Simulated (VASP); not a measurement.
# BeGa3 (P4/mmm) in VASP: notebook

The runs below take BeGa3 through relaxation of cell and atoms, single point, with PBE.

All numbers are computed with VASP 6.6.1; they aren't measurements. Logs are shortened: lines on timing, memory, paths and dates and some standing lists are left out, and cuts for length are marked.

## Step 1: The cell of the first run

Symmetry: P4/mmm, No. 123, tetragonal system. Conventional cell: a = 3.876 Å, b = 3.876 Å, c = 3.837 Å, α = 90.00°, β = 90.00°, γ = 90.00°. Be (site symmetry 4/mmm) has 12 Ga at 2.73 to 2.74 Å within 3.6 Å. Within 3.6 Å of Ga (site symmetry mmm) lie 4 Be at 2.73 Å and 8 Ga at 2.73 to 2.74 Å. Within 3.6 Å of Ga (site symmetry 4/mmm) lie 8 Ga at 2.73 Å and 4 Be at 2.74 Å.

## Step 2: Relaxation of cell and atoms, PBE

Contents of INCAR:

```
PREC     = Accurate       # precision mode
ENCUT    = 600            # plane-wave cutoff, eV
EDIFF    = 1E-6           # SCF threshold, eV
ISMEAR   = 0              # smearing method
SIGMA    = 0.1            # smearing width, eV
LREAL    = F              # projectors in reciprocal space
LASPH    = T              # aspherical terms in the spheres
NELM     = 80             # most SCF steps
ALGO     = Normal         # electronic algorithm
ISIF     = 3              # what is computed and relaxed
LWAVE    = F              # write WAVECAR
LCHARG   = F              # write CHGCAR
GGA      = PE             # functional
IBRION   = 2              # ionic algorithm
NSW      = 90             # ionic steps
EDIFFG   = -0.04          # ionic threshold
```

Contents of KPOINTS:

```
Automatic mesh
0
Gamma
  4 4 4
```

Contents of POSCAR:

```
BeGa3
1.0
    3.8764716015      0.0000000000      0.0000000000
    0.0000000000      3.8764716015      0.0000000000
    0.0000000000      0.0000000000      3.8366268840
Be Ga
1 3
Direct
    0.0000000000      0.0000000000      0.0000000000
    0.0000000000      0.5000000000      0.5000000000
    0.5000000000      0.0000000000      0.5000000000
    0.5000000000      0.5000000000      0.0000000000
```

Potentials or basis: VASP PAW PBE potentials, release 64 (Be, Ga_d).

Run with:

```console
cat potpaw_PBE.64/Be/POTCAR potpaw_PBE.64/Ga_d/POTCAR > POTCAR
mpirun -np 1 vasp_std > vasp.out
```

OUTCAR:

```text
PREC = Accurate
   ENCUT = 600
   EDIFF = 1E-6
   ISMEAR = 0
   LREAL = F
   LASPH = T
   NELM = 80
   ISIF = 3
   GGA = PE
   IBRION = 2
   NSW = 90
   EDIFFG = -0.04

 ion  position               nearest neighbor table
   1  0.000  0.000  0.000-
   2  0.000  0.500  0.500-   4 2.73   4 2.73   4 2.73   4 2.73   3 2.74   3 2.74   3 2.74   3 2.74

   3  0.500  0.000  0.500-   4 2.73   4 2.73   4 2.73   4 2.73   2 2.74   2 2.74   2 2.74   2 2.74

   4  0.500  0.500  0.000-   2 2.73   3 2.73   2 2.73   3 2.73   3 2.73   3 2.73   2 2.73   2 2.73

  LATTYP: Found a simple tetragonal cell.
 ALAT       =     3.8764716015
 C/A-ratio  =     0.9897213957

  Lattice vectors:

 A1 = (   3.8764716015,   0.0000000000,   0.0000000000)
 A2 = (   0.0000000000,   3.8764716015,   0.0000000000)
 A3 = (   0.0000000000,   0.0000000000,   3.8366268840)

Analysis of symmetry for initial positions (statically):
=====================================================================
 Subroutine PRICEL returns:
 Original cell was already a primitive cell.

 Routine SETGRP: Setting up the symmetry group for a
 simple tetragonal supercell.

 Subroutine GETGRP returns: Found 16 space group operations
 (whereof 16 operations were pure point group operations)
 out of a pool of 16 trial point group operations.

The static configuration has the point symmetry D_4h.

Analysis of symmetry for dynamics (positions and initial velocities):
=====================================================================
 Subroutine PRICEL returns:
 Original cell was already a primitive cell.

 Routine SETGRP: Setting up the symmetry group for a
 simple tetragonal supercell.

 Subroutine GETGRP returns: Found 16 space group operations
 (whereof 16 operations were pure point group operations)
 out of a pool of 16 trial point group operations.

The dynamic configuration has the point symmetry D_4h.

 Subroutine INISYM returns: Found 16 space group operations
 (whereof 16 operations are pure point group operations),
 and found     1 'primitive' translations

----------------------------------------------------------------------------------------

                                     Primitive cell

  volume of cell :      57.6531

  direct lattice vectors                    reciprocal lattice vectors
     3.876471602  0.000000000  0.000000000     0.257966549  0.000000000  0.000000000
     0.000000000  3.876471602  0.000000000     0.000000000  0.257966549  0.000000000
     0.000000000  0.000000000  3.836626884     0.000000000  0.000000000  0.260645622

  length of vectors
     3.876471602  3.876471602  3.836626884     0.257966549  0.257966549  0.260645622

  position of ions in fractional coordinates (direct lattice)
     0.000000000  0.000000000  0.000000000
     0.000000000  0.500000000  0.500000000
     0.500000000  0.000000000  0.500000000
     0.500000000  0.500000000  0.000000000

  ion indices of the primitive-cell ions
   primitive index   ion index
                 1           1
                 2           2
                 3           3
                 4           4

----------------------------------------------------------------------------------------

 KPOINTS: Automatic mesh

Automatic generation of k-mesh.
 Grid dimensions read from file:
 generate k-points for:    4    4    4

 Generating k-lattice:

  Cartesian coordinates                     Fractional coordinates (reciprocal lattice)
     0.064491637  0.000000000  0.000000000     0.250000000  0.000000000  0.000000000
     0.000000000  0.064491637  0.000000000     0.000000000  0.250000000  0.000000000
     0.000000000  0.000000000  0.065161405     0.000000000  0.000000000  0.250000000

  Length of vectors
     0.064491637  0.064491637  0.065161405

  Shift w.r.t. Gamma in fractional coordinates (k-lattice)
     0.000000000  0.000000000  0.000000000

 Subroutine IBZKPT returns following result:
 ===========================================

 Found     18 irreducible k-points:

 Following reciprocal coordinates:
            Coordinates               Weight
  0.000000  0.000000  0.000000      1.000000
  0.250000  0.000000  0.000000      4.000000
  0.500000  0.000000  0.000000      2.000000
  0.250000  0.250000  0.000000      4.000000
  0.500000  0.250000  0.000000      4.000000
  0.500000  0.500000  0.000000      1.000000
[... 10 lines left out ...]
  0.500000  0.250000  0.500000      4.000000
  0.500000  0.500000  0.500000      1.000000
   k-points           NKPTS =     18   k-points in BZ     NKDIM =     18   number of bands    NBANDS=     24
   number of dos      NEDOS =    301   number of ions     NIONS =      4
   total plane-waves  NPLWV =  32768
   dimension x,y,z NGX =    32 NGY =   32 NGZ =   32
   dimension x,y,z NGXF=    64 NGYF=   64 NGZF=   64
   ions per type =               1   3
   NGX,Y,Z   is equivalent  to a cutoff of  13.72, 13.72, 13.87 a.u.
   NGXF,Y,Z  is equivalent  to a cutoff of  27.45, 27.45, 27.73 a.u.
 SYSTEM =  unknown system
   PREC   = accura    normal or accurate (medium, high low for compatibility)
   ISTART =      0    job   : 0-new  1-cont  2-samecut
   ICHARG =      2    charge: 1-file 2-atom 10-const
   ISPIN  =      1    spin polarized calculation?
   LNONCOLLINEAR =      F non collinear calculations
   LSORBIT =      F    spin-orbit coupling
   LASPH  =      T    aspherical Exc in radial PAW
   ENCUT  =  600.0 eV  44.10 Ry    6.64 a.u.   7.74  7.74  7.66*2*pi/ulx,y,z
   NELM   =     80;   NELMIN=  2; NELMDL= -5     # of ELM steps
   EDIFF  = 0.1E-05   stopping-criterion for ELM
   LREAL  =      F    real-space projection
   EDIFFG = -.4E-01   stopping-criterion for IOM
   NSW    =     90    number of steps for IOM
   IBRION =      2    ionic relax: 0-MD 1-quasi-New 2-CG
   NFREE  =      1    steps in history (QN), initial steepest desc. (CG)
   ISIF   =      3    stress and relaxation
   ISYM   =      2    0-nonsym 1-usesym 2-fastsym
   POTIM  = 0.5000    time-step for ionic-motion
   TEBEG  =    0.0;   TEEND  =   0.0 temperature during run
   PSTRESS=    0.0 pullay stress
   NELECT =      41.0000    total number of electrons
   NUPDOWN=      -1.0000    fix difference up-down
   EMIN   =  10.00;   EMAX   =-10.00  energy-range for DOS
   EFERMI =   0.00;   METHOD = LEGACY
   ISMEAR =     0;   SIGMA  =   0.10  broadening in eV -4-tet -1-fermi 0-gaus
   EFERMI_NEDOS =   21; number of points for ismear=-14 and -15
   IALGO  =     38    algorithm
   IMIX   =      4    mixing-type and parameters
     AMIX     =   0.40;   BMIX     =  1.00
     AMIX_MAG =   1.60;   BMIX_MAG =  1.00
  volume/ion in A,a.u.               =      14.41        97.27
  Fermi-wavevector in a.u.,A,eV,Ry     =   1.461263  2.761388 29.052396  2.135291
  Thomas-Fermi vector in A             =   2.577616
   LORBIT       =      0    0 simple, 1 ext, 2 COOP (PROOUT), +10 PAW based schemes
   GGA     = PE    functional components
   LHFCALC =     F    Hartree Fock is set to
   AEXX    =    0.0000 exact exchange contribution
   IVDW    =     0    specifies the selected vdW correction
   LEPSILON=     F    determine dielectric tensor
   LRPA    =     F    only Hartree local field effects (RPA)
 conjugate gradient relaxation of ions
 non-spin polarized calculation
 Gauss-broadening in eV      SIGMA  =   0.10
  energy-cutoff  :      600.00
  volume of cell :       57.65
 maximum number of plane-waves:      1956
 NGX is ok and might be reduce to    32

--------------------------------------- Ionic step        1  -------------------------------------------

 number of electron      41.0000031 magnetization

 Free energy of the ion-electron system (eV)
  ---------------------------------------------------
  ext. energy  EPLUGINS =         0.00000000
  ---------------------------------------------------
  free energy    TOTEN  =       -11.00683909 eV

  energy without entropy =      -10.99440950  energy(sigma->0) =      -11.00062429

------------------------ aborting loop because EDIFF is reached ----------------------------------------

  FORCE on cell =-STRESS in cart. coord.  units (eV):
  Direction    XX          YY          ZZ          XY          YZ          ZX
  --------------------------------------------------------------------------------------
  -------------------------------------------------------------------------------------
  Total        3.2488970      3.2488970      2.2681968      0.0000000     -0.0000000      0.0000000
  in kB       90.2866932     90.2866932     63.0330819      0.0000000     -0.0000000      0.0000000
  external PRESSURE =      81.2021561 kB  Pullay stress =       0.0000000 kB
[... 95 lines left out ...]
  FREE ENERGIE OF THE ION-ELECTRON SYSTEM (eV)
  ---------------------------------------------------
  free  energy   TOTEN  =       -11.1956427114 eV

  energy  without entropy=      -11.1812524649  energy(sigma->0) =      -11.18844759

[... ionic steps 4 to 11 ...]

--------------------------------------- Ionic step       12  -------------------------------------------

 number of electron      41.0000021 magnetization

------------------------ aborting loop because EDIFF is reached ----------------------------------------

  FORCE on cell =-STRESS in cart. coord.  units (eV):
  Direction    XX          YY          ZZ          XY          YZ          ZX
  --------------------------------------------------------------------------------------
  -------------------------------------------------------------------------------------
  Total       -0.5386269     -0.5386269      0.0946633      0.0000000      0.0000000      0.0000000
  in kB      -13.1386273    -13.1386273      2.3091046      0.0000000      0.0000000      0.0000000
  external PRESSURE =      -7.9893833 kB  Pullay stress =       0.0000000 kB
[... 61 lines left out ...]
  energy  without entropy=      -11.3799135922  energy(sigma->0) =      -11.38196332

--------------------------------------- Ionic step       14  -------------------------------------------

 number of electron      41.0000046 magnetization

 Free energy of the ion-electron system (eV)
  ---------------------------------------------------
  ext. energy  EPLUGINS =         0.00000000
  ---------------------------------------------------
  free energy    TOTEN  =       -11.38428749 eV

  energy without entropy =      -11.38004127  energy(sigma->0) =      -11.38216438

 E-fermi :   6.0763     XC(G=0): -10.9867

 val. band max:        5.9205201516   @ k =   0.0000   0.0000   0.5000
 cond. band min:       6.0784158366   @ k =   0.5000   0.0000   0.2500
 fundamental gap:      0.1578956851
 Fermi energy:         6.0763359347

 k-point     1 :       0.0000    0.0000    0.0000
  band No.  band energies     occupation
      1      -9.3631      2.00000
      2      -9.3423      2.00000
      3      -9.3423      2.00000
      4      -9.2748      2.00000
      5      -9.2575      2.00000
      6      -9.0859      2.00000
[... 506 lines left out ...]
  FREE ENERGIE OF THE ION-ELECTRON SYSTEM (eV)
  ---------------------------------------------------
  free  energy   TOTEN  =       -11.3842874859 eV

  energy  without entropy=      -11.3800412731  energy(sigma->0) =      -11.38216438

 reached required accuracy - stopping structural energy minimisation
```

Run time: 1.7 min. Hardware: 1 thread of Intel Xeon 6975P-C (Granite Rapids), shared host; peak memory 0.19 GiB.

Results:

```
Free energy                           : -11.3843 eV
Relaxed volume                        : 16.23 Å³/atom
Relaxed cell                          : a = 4.358 Å, b = 4.358 Å, c = 3.419 Å, α = 90.00°, β = 90.00°, γ = 90.00°
Space group after relaxing (to 0.1 Å) : P4/mmm (No. 123)
Energy gained by relaxing             : 94.4 meV/atom
Ionic steps                           : 14
Pressure after relaxing               : -0.2 GPa
Band gap on the k mesh                : zero (an odd number of electrons rules out a gap without spin polarisation)
```

Step by step:
```csv
step,energy change (eV),largest force (eV/Å),pressure (GPa),volume (Å³)
1,0.0000,0.0000,8.12,57.65
2,-0.1838,0.0000,1.03,63.96
3,-0.1888,0.0000,-0.67,65.70
4,-0.1892,0.0000,-0.47,65.41
5,-0.2323,0.0000,-1.25,65.88
6,-0.2702,0.0000,-2.79,67.06
7,-0.2281,0.0000,-2.42,68.40
8,-0.3097,0.0000,-2.91,67.54
9,-0.3453,0.0000,-2.81,68.07
10,-0.3416,0.0000,-2.89,67.84
11,-0.3734,0.0000,-1.07,65.76
12,-0.3733,0.0000,-0.80,65.68
13,-0.3772,0.0000,-0.37,65.12
14,-0.3774,0.0000,-0.18,64.94
```

Final structure:
```yaml
crystal:
  lattice:
    - [4.35824, 0.00000, 0.00000]
    - [0.00000, 4.35824, 0.00000]
    - [0.00000, 0.00000, 3.41886]
  atoms:
    - { symbol: Be, position: [0.00000, 0.00000, 0.00000] }
    - { symbol: Ga, position: [0.00000, 0.50000, 0.50000] }
    - { symbol: Ga, position: [0.50000, 0.00000, 0.50000] }
    - { symbol: Ga, position: [0.50000, 0.50000, 0.00000] }
```

Caveat: the k points lie up to 0.46 Å⁻¹ apart in the final cell, too coarse for converged energies and pressures of a metal.

## Step 3: Single point, PBE

This run uses another cell than the first one, of 15.78 Å³/atom.

Contents of INCAR:

```
SYSTEM = BeGa3
ALGO     = Fast           ! electronic algorithm
EDIFF    = 1E-6           ! SCF threshold, eV
ENCUT    = 520            ! plane-wave cutoff, eV
GGA      = PE             ! functional
ISIF     = 2              ! what is computed and relaxed
ISMEAR   = 0              ! smearing method
LASPH    = .TRUE.         ! aspherical terms in the spheres
LCHARG   = .FALSE.        ! write CHGCAR
LREAL    = .FALSE.        ! projectors in reciprocal space
LWAVE    = .FALSE.        ! write WAVECAR
NBANDS   = 28             ! bands
NELM     = 60             ! most SCF steps
PREC     = Accurate       ! precision mode
SIGMA    = 0.1            ! smearing width, eV
```

Contents of KPOINTS:

```
k-points
0
G
  12 12 12
  0 0 0
```

Contents of POSCAR:

```
BeGa3
1.0
    3.9847540491      0.0000000000      0.0000000000
    0.0000000000      3.9847540491      0.0000000000
    0.0000000000      0.0000000000      3.9750035397
Be Ga
1 3
Direct
    0.0000000000      0.0000000000      0.0000000000
    0.0000000000      0.5000000000      0.5000000000
    0.5000000000      0.0000000000      0.5000000000
    0.5000000000      0.5000000000      0.0000000000
```

Potentials or basis: VASP PAW PBE potentials, release 64 (Be, Ga_d).

Run with:

```console
cat potpaw_PBE.64/Be/POTCAR potpaw_PBE.64/Ga_d/POTCAR > POTCAR
mpirun -np 1 vasp_std > vasp.out
```

It took 1.9 min on 1 thread of Intel Xeon 6975P-C (Granite Rapids), shared host; peak memory 0.37 GiB.

It converged, with:

- Free energy: -11.4085 eV
- Pressure: 0.2 GPa
- Band gap on the k mesh: zero (an odd number of electrons rules out a gap without spin polarisation)

Levels at points of the mesh, in eV from the Fermi level:
```csv
k point,band 16,band 17,band 18,band 19,band 20,band 21,band 22,band 23,band 24,band 25
"(0.00, 0.00, 0.00)",-11.60,-2.75,-2.75,-2.71,-1.79,-1.75,0.29,5.15,5.15,5.15
"(0.50, 0.00, 0.00)",-9.69,-8.71,-0.50,-0.29,-0.25,0.01,0.04,1.28,1.54,1.72
"(0.50, 0.50, 0.00)",-7.45,-7.04,-7.04,-5.37,2.32,2.32,2.47,2.47,2.62,2.75
"(0.00, 0.00, 0.50)",-9.67,-8.70,-0.52,-0.27,-0.27,0.02,0.02,1.27,1.52,1.70
"(0.50, 0.00, 0.50)",-7.44,-7.03,-7.03,-5.36,2.30,2.30,2.44,2.45,2.58,2.70
"(0.50, 0.50, 0.50)",-4.96,-4.96,-4.96,-4.82,-4.22,-4.22,-4.21,-1.80,9.51,9.51
```

The gap in the log of VASP goes by the Fermi energy; the results here count the filled bands.